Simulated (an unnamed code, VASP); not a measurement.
# YSi: VASP beside the unnamed code

```
CELL_PARAMETERS angstrom
0.00000 3.73208 3.73208
3.73208 0.00000 3.73208
3.73208 3.73208 0.00000
ATOMIC_POSITIONS crystal
Y 0.25000 0.25000 0.25000
Y 0.00000 0.00000 0.00000
Si 0.75000 0.75000 0.75000
Si 0.50000 0.50000 0.50000
```

Alike in both runs: task relaxation of cell and atoms; functional PBE; k mesh 4 × 4 × 4; occupations gaussian, width 0.1 eV; no spin polarisation.

|  | VASP | unnamed code |
| --- | --- | --- |
| version | VASP 6.6.1 | unnamed code |
| potentials or method | VASP PAW PBE potentials, release 64 (Y_sv, Si) | scalar-relativistic, plane waves, PAW |
| plane-wave cutoff (eV) | 500 | 420 |
| valence electrons in the cell | 30 | 30 |

|  | VASP | unnamed code | unnamed code less VASP |
| --- | --- | --- | --- |
| gap on the k mesh at the Fermi level, each at its own relaxed structure (eV) | none | none | - |
| relaxed volume (Å³/atom) | 21.08 | 21.17 | +0.096 |
| relaxed length of the cell vector where the two differ most in proportion (Å) | 4.922 | 4.929 | +0.0074 |

A gap of «none» marks a metal or a gap that the smearing closes.

The k mesh is coarse, so the values compare programs but aren't converged. Noted on VASP's run: the volume moved by over 15 %.

Time and hardware:

|  | VASP | unnamed code |
| --- | --- | --- |
| wall time | not given | 3.2 s |
| run on | 1 core | 1 thread |
| processor | Intel Xeon 8481C | Intel Xeon 6975P-C (Granite Rapids) |
| launch command | `mpirun -np 1 vasp_std > vasp.out` | `dft run input.yaml --threads 1 --pin off --max-ram 2048MiB --backend cpu --events-out ev --progress --plain --runs-dir out` |

Each run was timed once on a host shared with other jobs, which can slow it. The unnamed code's time covers its whole relaxation, of 5 steps. The unnamed code was a development build. These times show the scale of the cost.
